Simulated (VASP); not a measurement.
# SiH3NF4 in VASP: a series of runs, part 2 of 2

VASP 6.6.1. Earlier steps stand in the parts before.

### Step 4. Single point, PBE+D3(BJ)

Contents of INCAR:

```
SYSTEM = SiH3NF4
PREC = Accurate
ENCUT = 520
EDIFF = 1E-6
ISMEAR = -1
SIGMA = 0.02
LREAL = Auto
LASPH = .TRUE.
NELM = 100
ALGO = Normal
ISIF = 2
LWAVE = .FALSE.
LCHARG = .TRUE.
GGA = PE
IVDW = 12
LELF = .TRUE.
LVHAR = .TRUE.
NBANDS = 79
```

Contents of KPOINTS:

```
regular mesh
0
G
  1 1 1
  0 0 0
```

Contents of POSCAR:

```
SiH3NF4
1.0
    7.7854430000      0.0000000000      0.0000000000
    0.0000000000      7.7854430000      0.0000000000
    0.0000000000      0.0000000000      7.7854430000
N H Si F
3 9 3 12
Direct
    0.8930641455      0.2770426808      0.7304915083
    0.6107680706      0.1868872459      0.4468210736
    0.3900356088      0.7063952559     -0.1764575246
    0.8263370498      0.1714353313      0.6798713959
    0.8027674212      0.3711799059      0.7349228554
    0.9810231736      0.3160256905      0.6343376992
    0.5965363821      0.2740499160      0.3482268125
    0.6494428127      0.0770412165      0.3773966363
    0.4830938972      0.1711527526      0.4716623062
    0.4636601925      0.8121053612     -0.1686095448
    0.2799070008      0.7448131083     -0.1119525247
    0.4442778658      0.6263227410     -0.0844653284
    0.9076426351      0.6969674044      0.2666129596
    0.3833564770      0.6165095551      0.5652857519
   -0.0014514267      0.2200773932     -0.0478071704
    0.9784157433      0.5465713383      0.3714753290
    1.0384123293      0.7788895250      0.1428948873
    0.7347301881      0.6365597950      0.1775493058
    0.8563032316      0.8442679498      0.4009662649
    0.5928114816      0.5855928815      0.5839359430
    0.3302445346      0.8081749491      0.5235797115
    0.3640897506      0.5526853128      0.3613281865
    0.2753600534      0.4611426736      0.6466041817
    0.0159271605      0.4253450960     -0.0172116089
   -0.1869257793      0.1213932207     -0.0058699293
    0.1374359815      0.1213033093     -0.1515649142
    0.0781201532      0.1558678164      0.1383222509
```

Launch:

```sh
> cat potpaw_PBE.64/N/POTCAR potpaw_PBE.64/H/POTCAR potpaw_PBE.64/Si/POTCAR potpaw_PBE.64/F/POTCAR > POTCAR
> mpirun -np 1 vasp_gam > vasp.out
```

It took 58 s on 1 thread of AMD EPYC 9R14 (Zen 4), shared host; peak memory 0.42 GiB.

The run converged. Its results:

| Property | Result |
| --- | --- |
| Free energy | -145.3296 eV |
| Pressure | -0.1 GPa |
| Largest force | 2.723 eV/Å |
| Dispersion energy per atom | -0.037 eV |

Forces on the atoms (eV/Å):
```
N    0.406 -0.462 -1.313
N    0.141 -0.534 -1.269
N   -0.288 -0.556  1.097
H    0.358  0.722  0.043
H   -0.267  0.282  0.036
H   -0.690 -0.389  0.908
H    0.528  0.275  0.162
H   -0.405  0.720  0.787
H   -0.219 -0.538  0.414
H    0.620  0.829 -0.243
H   -0.116 -0.191 -0.692
H   -0.057 -0.128 -0.637
Si  -2.043  1.498  0.715
Si   1.621 -1.019 -0.407
Si  -2.124 -0.120  1.603
F    0.948 -1.708  1.015
F    1.033  0.274 -1.234
F    0.053  0.029 -0.394
F    0.017 -0.163 -0.178
F   -0.895  0.243  0.122
F   -0.508  1.025  0.047
F    0.137  0.063  0.793
F   -0.497 -0.227  0.081
F    0.098  0.261  0.275
F    0.321  0.418 -0.253
F    1.854 -1.209 -1.585
F   -0.025  0.604  0.107
```

Stress tensor (GPa, compression positive):
```
 0.04 -0.45 -0.39
-0.45  0.86 -0.45
-0.39 -0.45 -1.07
```

Levels at points of the mesh, in eV from the Fermi level:
| k point | band 58 | band 59 | band 60 | band 61 | band 62 | band 63 |
| --- | --- | --- | --- | --- | --- | --- |
| (0.00, 0.00, 0.00) | -2.37 | -2.23 | -0.59 | 3.63 | 5.97 | 6.18 |

Caveat: the k points lie up to 0.81 Å⁻¹ apart, too coarse for converged energies, forces and pressures.

### Step 5. Relaxation of the atoms, PBE+D3(BJ)

Contents of INCAR:

```
ALGO = Normal ; EDIFF = 1E-7
EDIFFG = -0.3 ; ENCUT = 520
GGA = PE ; IBRION = 2
ISIF = 2 ; ISMEAR = -1
IVDW = 12 ; LASPH = True
LCHARG = False ; LREAL = Auto
LWAVE = False ; NELM = 80
NSW = 35 ; PREC = Accurate
SIGMA = 0.02
```

Contents of KPOINTS:

```
k-points
0
Gamma
  1 1 1
```

Contents of POSCAR:

```
SiH3NF4
1.0
    7.7854430000      0.0000000000      0.0000000000
    0.0000000000      7.7854430000      0.0000000000
    0.0000000000      0.0000000000      7.7854430000
N H Si F
3 9 3 12
Direct
    0.9052846000      0.3622941000      0.6576400000
    0.6124248000      0.1092114000      0.3424079000
    0.3671589000      0.9084911000      0.0027154000
    0.8697772000      0.2776304000      0.7505277000
    0.7946767000      0.4075916000      0.6050009000
    0.9642141000      0.2921330000      0.5645724000
    0.5306824000      0.1082117000      0.2405550000
    0.6392534000      0.2346897000      0.3667441000
    0.7237955000      0.0552656000      0.3006555000
    0.3826023000      1.0255149000      0.0586062000
    0.2488175000      0.8661603000      0.0382155000
    0.4533667000      0.8287951000      0.0599308000
    0.8499779000      0.7050921000      0.2623104000
    0.3596450000      0.5561886000      0.4771255000
    0.0627990000      0.1504441000      0.0402564000
    0.9850884000      0.5580515000      0.2992363000
    0.9349475000      0.8470964000      0.1446063000
    0.6884916000      0.6264101000      0.1675969000
    0.7913840000      0.7888104000      0.4378021000
    0.5402744000      0.6319900000      0.5306650000
    0.2288521000      0.7084096000      0.4461209000
    0.3795049000      0.4481573000      0.3063211000
    0.2899487000      0.4361973000      0.6253950000
    0.1526964000      0.3237548000     -0.0156112000
   -0.1334334000      0.1854324000      0.0790895000
    0.0789291000      0.0144297000     -0.1096743000
    0.1530038000      0.0781596000      0.2072216000
```

Launch:

```sh
> cat potpaw_PBE.64/N/POTCAR potpaw_PBE.64/H/POTCAR potpaw_PBE.64/Si/POTCAR potpaw_PBE.64/F/POTCAR > POTCAR
> mpirun -np 1 vasp_gam > vasp.out
```

Run time: 13 min. Hardware: 1 thread of AMD EPYC 9R14 (Zen 4), shared host; peak memory 0.5 GiB.

It converged, with:

- Free energy: -144.0565 eV
- Energy gained by relaxing: 33.0 meV/atom
- Ionic steps: 25
- Pressure after relaxing: 0.1 GPa
- Largest force after relaxing: 0.236 eV/Å
- Dispersion energy per atom: -0.038 eV

Forces in eV/Å, atoms in the order of the input:
```
N   -0.118 -0.101  0.157
N   -0.020 -0.006  0.191
N   -0.112  0.190  0.047
H   -0.083 -0.079 -0.131
H    0.071  0.068  0.002
H   -0.037  0.015 -0.027
H   -0.145 -0.004 -0.117
H   -0.011  0.199  0.036
H    0.159 -0.173 -0.017
H    0.083 -0.147 -0.130
H   -0.065 -0.070 -0.060
H   -0.004  0.011 -0.015
Si   0.043  0.128  0.109
Si   0.100 -0.111  0.059
Si  -0.031  0.079 -0.017
F    0.006  0.040  0.189
F    0.023  0.036 -0.027
F    0.100 -0.108  0.002
F    0.066 -0.054 -0.142
F    0.035  0.042 -0.005
F   -0.018  0.020 -0.053
F   -0.092  0.052  0.098
F   -0.036 -0.033 -0.040
F    0.116 -0.095  0.109
F   -0.016 -0.201 -0.082
F   -0.003  0.131  0.005
F   -0.012  0.168 -0.142
```

Stress tensor (GPa, compression positive):
```
 0.42  0.17  0.04
 0.17 -0.06 -0.15
 0.04 -0.15 -0.10
```

The path:
```tsv
step	energy change (eV)	largest force (eV/Å)	pressure (GPa)
1	0.0000	0.8182	1.17
2	-0.0575	1.9252	1.08
3	-0.0793	0.9939	1.09
4	-0.1629	0.6623	0.99
5	-0.2658	1.0616	0.72
6	-0.3334	0.5069	0.71
7	-0.3351	0.6679	0.71
8	-0.3822	0.3990	0.60
9	-0.3937	0.8207	0.53
10	-0.4304	0.6986	0.41
11	-0.5108	0.7893	0.05
12	-0.5423	1.3967	-0.71
13	-0.5506	1.2004	-0.47
14	-0.6054	0.6421	-0.27
15	-0.6440	0.7667	0.09
16	-0.6807	0.4955	0.36
17	-0.6888	0.5783	0.56
18	-0.7293	0.4713	0.48
19	-0.7973	0.8326	0.20
20	-0.8346	0.3030	0.05
21	-0.8359	0.4417	0.02
22	-0.8518	0.3576	0.03
23	-0.8678	0.7096	0.07
24	-0.8806	0.4822	0.07
25	-0.8907	0.2357	0.09
```

Final structure:
```cif
data_structure
_symmetry_space_group_name_H-M 'P 1'
_symmetry_Int_Tables_number 1
_cell_length_a 7.7854
_cell_length_b 7.7854
_cell_length_c 7.7854
_cell_angle_alpha 90.000
_cell_angle_beta 90.000
_cell_angle_gamma 90.000
_cell_volume 471.90
loop_
_atom_site_label
_atom_site_type_symbol
_atom_site_fract_x
_atom_site_fract_y
_atom_site_fract_z
_atom_site_occupancy
N1 N 0.88809 0.35672 0.66074 1
N2 N 0.59918 0.12153 0.35842 1
N3 N 0.41635 0.86662 0.99067 1
H1 H 0.83198 0.26048 0.72996 1
H2 H 0.78831 0.41887 0.60275 1
H3 H 0.95964 0.29817 0.56785 1
H4 H 0.51934 0.11811 0.25513 1
H5 H 0.63075 0.24727 0.37431 1
H6 H 0.71080 0.06534 0.32077 1
H7 H 0.41981 0.99030 0.03581 1
H8 H 0.29673 0.82253 0.02134 1
H9 H 0.50007 0.79763 0.06395 1
Si1 Si 0.85612 0.68063 0.25953 1
Si2 Si 0.35353 0.55439 0.49068 1
Si3 Si 0.04842 0.20138 0.03079 1
F1 F 0.96336 0.50870 0.27678 1
F2 F 0.94190 0.79743 0.11757 1
F3 F 0.66608 0.63749 0.20071 1
F4 F 0.85071 0.77894 0.43684 1
F5 F 0.54468 0.59538 0.54778 1
F6 F 0.24597 0.72514 0.47002 1
F7 F 0.36112 0.45766 0.31115 1
F8 F 0.27120 0.43384 0.63071 1
F9 F 0.16357 0.36063 0.98127 1
F10 F 0.85562 0.26219 0.05747 1
F11 F 0.05645 0.05801 0.88679 1
F12 F 0.11440 0.11925 0.20624 1
```

Levels at points of the mesh, in eV from the Fermi level:
```tsv
k point	band 57	band 58	band 59	band 60	band 61	band 62	band 63	band 64
(0.00, 0.00, 0.00)	-4.78	-0.74	-0.66	-0.55	3.01	5.08	5.18	5.91
```

Caveat: the k points lie up to 0.81 Å⁻¹ apart, too coarse for converged energies, forces and pressures; the relaxation stopped at a loose force limit of 0.3 eV/Å, so its end isn't a converged minimum.

### Step 6. Overview

| task | cell | pressure (GPa) | largest force (eV/Å) |
| --- | --- | --- | --- |
| single point | as given, atomic positions A | -0.5 | 2.24 |
| single point | as given, atomic positions B | -0.3 | 1.93 |
| single point | as given, atomic positions C | -0.1 | 2.72 |
| relaxation of the atoms | atoms relaxed, atomic positions D | 0.1 | 0.24 |

Alike in all rows: level PBE+D3(BJ); potentials or basis VASP PAW PBE potentials, release 64 (N, H, Si, F); no spin polarisation; k mesh 1 × 1 × 1; cutoff (eV) 520; smearing fermi-dirac 0.02 eV.

Caveats: all runs use coarse meshes; the relaxation stopped at a loose force limit of 0.3 eV/Å, so its end isn't a converged minimum (at least some runs).

Total energies depend on the potentials used, so only differences within one code and one set of settings carry meaning.
